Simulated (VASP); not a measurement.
Crystal: SiGe7.

```
Si Ge
1.0
     5.63000    0.00000    0.00000
     0.00000    5.63000    0.00000
     0.00000    0.00000    5.63000
Si Ge
1 7
Direct
  0.00000 0.00000 0.00000
  0.75000 0.75000 0.25000
  0.75000 0.25000 0.75000
  0.50000 0.50000 0.00000
  0.25000 0.75000 0.75000
  0.50000 0.00000 0.50000
  0.25000 0.25000 0.25000
  0.00000 0.50000 0.50000
```

| Quantity | Value |
| --- | --- |
| Program | VASP 6.6.1 |
| Task | relaxation of cell and atoms |
| Functional | PBE |
| Potentials or basis | VASP PAW PBE potentials, release 64 (Si, Ge_d) |
| Cutoff | 600 eV |
| k mesh | 3 × 3 × 3 |
| Occupations | gaussian, width 0.2 eV |
| Spin | no spin polarisation |

At the start: pressure 3.2 GPa; volume 22.31 Å³/atom.

Q: Where does the relaxation end?

A: Over 4 steps the energy falls by 14.2 meV/atom and the volume is 23.47 Å³/atom (+5.2 %); space group P-43m (No. 215, to 0.1 Å) before and after.

Step by step:
```
step  energy change (eV)  largest force (eV/Å)  pressure (GPa)  volume (Å³)
   1              0.0000                0.4678            3.19       178.45
   2             -0.1062                0.1196           -0.73       190.17
   3             -0.1096                0.1692           -0.20       188.28
   4             -0.1139                0.0612           -0.05       187.78
```

Final structure:
```cif
data_structure
_symmetry_space_group_name_H-M 'P 1'
_symmetry_Int_Tables_number 1
_cell_length_a 5.7264
_cell_length_b 5.7264
_cell_length_c 5.7264
_cell_angle_alpha 90.000
_cell_angle_beta 90.000
_cell_angle_gamma 90.000
_cell_volume 187.78
loop_
_atom_site_label
_atom_site_type_symbol
_atom_site_fract_x
_atom_site_fract_y
_atom_site_fract_z
_atom_site_occupancy
Si1 Si 0.00000 0.00000 0.00000 1
Ge1 Ge 0.75280 0.75280 0.24720 1
Ge2 Ge 0.75280 0.24720 0.75280 1
Ge3 Ge 0.50000 0.50000 0.00000 1
Ge4 Ge 0.24720 0.75280 0.75280 1
Ge5 Ge 0.50000 0.00000 0.50000 1
Ge6 Ge 0.24720 0.24720 0.24720 1
Ge7 Ge 0.00000 0.50000 0.50000 1
```

Caveat: the k points lie up to 0.37 Å⁻¹ apart in the final cell.

Timing: the PBE cell relaxation behind this (8 atoms in its input) took 2.2 min of wall time on one MPI rank of AMD EPYC 9R45 (Zen 5). The command was `mpirun -np 1 vasp_std > vasp.out`. The host was shared with other jobs, which can slow a run.
